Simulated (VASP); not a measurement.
# Si4N: relaxation of cell and atoms with PBE

The system is Si4N.

```
Si N
1.0
    -2.08485    2.77374    2.88168
     2.08485   -2.77374    2.88168
     2.08485    2.77374   -2.88168
Si N
4 1
Direct
  0.22245 0.22245 0.00000
  0.77755 0.77755 0.00000
  0.36146 0.86146 0.50000
  0.63854 0.13854 0.50000
  0.50000 0.50000 0.00000
```

The cell was generated, and may not be a known phase.

| Quantity | Value |
| --- | --- |
| Program | VASP 6.6.1 |
| Task | relaxation of cell and atoms |
| Functional | PBE |
| Potentials or basis | VASP PAW PBE potentials, release 64 (Si, N) |
| Cutoff | 600 eV |
| k mesh | 6 × 6 × 6 |
| Occupations | gaussian, width 0.1 eV |
| Spin | no spin polarisation |
| Dipole correction | no |
| Further INCAR settings | ALGO = Normal; EDIFF = 1e-06; IBRION = 2; EDIFFG = -0.04; NSW = 90; ISIF = 3 |

| Property | Result |
| --- | --- |
| Relaxed volume | 17.32 Å³/atom |
| Relaxed cell | a = 5.070 Å, b = 5.070 Å, c = 5.070 Å, α = 120.27°, β = 126.49°, γ = 84.33° |
| Space group after relaxing (to 0.1 Å) | Immm (No. 71) |
| Energy gained by relaxing | 1989.1 meV/atom |
| Ionic steps | 39 |
| Pressure after relaxing | 0.1 GPa |
| Largest force after relaxing | 0.025 eV/Å |
| Band gap on the k mesh | zero (an odd number of electrons rules out a gap without spin polarisation) |

Forces on the atoms (eV/Å):
```
Si   0.000  0.000  0.003
Si   0.000  0.000 -0.003
Si   0.000  0.000 -0.025
Si   0.000  0.000  0.025
N    0.000  0.000  0.000
```

Stress tensor (GPa, compression positive):
```
 0.26  0.00  0.00
 0.00  0.16  0.00
 0.00  0.00 -0.17
```

The path:
| step | energy change (eV) | largest force (eV/Å) | pressure (GPa) | volume (Å³) |
| --- | --- | --- | --- | --- |
| 1 | 0.0000 | 31.6826 | 70.47 | 66.66 |
| 2 | 0.3548 | 11.1295 | -6.13 | 130.65 |
| 3 | -2.7848 | 1.4440 | -11.81 | 118.58 |
| 4 | -3.2949 | 1.7113 | -12.26 | 114.29 |
| 5 | -4.4669 | 2.3151 | -9.83 | 99.32 |
| 6 | -6.0919 | 2.0677 | -1.37 | 82.45 |
| 7 | -6.8460 | 1.4002 | 8.23 | 74.42 |
| 8 | -7.0707 | 1.9069 | 16.91 | 70.50 |
| 9 | -7.0697 | 1.9025 | 22.14 | 68.75 |
| 10 | -7.0819 | 1.9385 | 19.17 | 69.71 |
| 11 | -8.5712 | 2.4504 | -11.01 | 85.84 |
| 12 | -8.7002 | 1.9799 | -6.06 | 80.67 |
| 13 | -8.7039 | 2.0802 | -7.05 | 81.54 |
| 14 | -9.0493 | 1.0123 | 2.92 | 77.01 |
| 15 | -9.1014 | 0.5269 | -0.41 | 78.12 |
| 16 | -9.1810 | 0.4385 | 0.02 | 77.38 |
| 17 | -9.2251 | 0.3649 | 0.93 | 76.39 |
| 18 | -9.2258 | 0.4049 | 1.14 | 76.21 |
| 19 | -9.2879 | 0.3870 | 1.00 | 76.87 |
| 20 | -9.4026 | 0.3761 | 1.84 | 78.76 |
| 21 | -9.4084 | 0.3066 | 2.48 | 79.47 |
| 22 | -9.4360 | 0.2043 | 1.90 | 80.42 |
| 23 | -9.4941 | 0.3042 | 0.42 | 83.26 |
| 24 | -9.4071 | 1.7729 | -1.45 | 89.03 |
| 25 | -9.5032 | 0.5729 | 0.12 | 84.57 |
| 26 | -9.5704 | 0.4908 | -1.06 | 85.69 |
| 27 | -9.7396 | 0.9184 | -3.66 | 88.87 |
| 28 | -9.6734 | 1.3736 | -7.89 | 94.52 |
| 29 | -9.8047 | 1.0256 | -5.05 | 90.67 |
| 30 | -9.8784 | 0.6739 | -4.08 | 90.22 |
| 31 | -9.9143 | 0.2710 | -2.91 | 89.75 |
| 32 | -9.9200 | 0.2291 | -2.39 | 89.52 |
| 33 | -9.9213 | 0.2062 | -2.05 | 89.38 |
| 34 | -9.9314 | 0.1893 | -1.44 | 88.65 |
| 35 | -9.9439 | 0.1726 | 0.29 | 86.74 |
| 36 | -9.9439 | 0.1798 | 0.42 | 86.60 |
| 37 | -9.9454 | 0.0245 | 0.13 | 86.51 |
| 38 | -9.9454 | 0.0318 | 0.16 | 86.52 |
| 39 | -9.9457 | 0.0253 | 0.08 | 86.60 |

Final structure:
```cif
data_structure
_symmetry_space_group_name_H-M 'P 1'
_symmetry_Int_Tables_number 1
_cell_length_a 5.0698
_cell_length_b 5.0698
_cell_length_c 5.0698
_cell_angle_alpha 120.273
_cell_angle_beta 126.488
_cell_angle_gamma 84.331
_cell_volume 86.60
loop_
_atom_site_label
_atom_site_type_symbol
_atom_site_fract_x
_atom_site_fract_y
_atom_site_fract_z
_atom_site_occupancy
Si1 Si 0.27526 0.27526 0.00000 1
Si2 Si 0.72474 0.72474 0.00000 1
Si3 Si 0.34250 0.84250 0.50000 1
Si4 Si 0.65750 0.15750 0.50000 1
N1 N 0.50000 0.50000 0.00000 1
```

Levels at points of the mesh, in eV from the Fermi level:
```
           k point  band 9  band 10  band 11  band 12  band 13  band 14
(0.00, 0.00, 0.00)   -3.15    -1.87    -1.57     1.48     2.14     3.45
(0.50, 0.00, 0.00)   -2.59    -1.73    -0.08     3.34     3.47     3.93
(0.00, 0.50, 0.00)   -2.21    -1.16    -0.88    -0.34     1.86     2.30
(0.50, 0.50, 0.00)   -1.27    -0.73     1.78     1.90     3.08     3.11
(0.50, 0.50, 0.50)   -1.08    -0.60    -0.58    -0.17     2.44     3.68
```

Wall time 19 min on 1 thread of Intel(R) Xeon(R) Platinum 8488C (Sapphire Rapids) (shared host), peak memory 0.23 GiB.

Caveat: the volume moved by over 15 % at a fixed basis, so the end points are rough; an odd number of electrons without spin polarisation forces a metal; a magnetic or distorted state may lie lower.
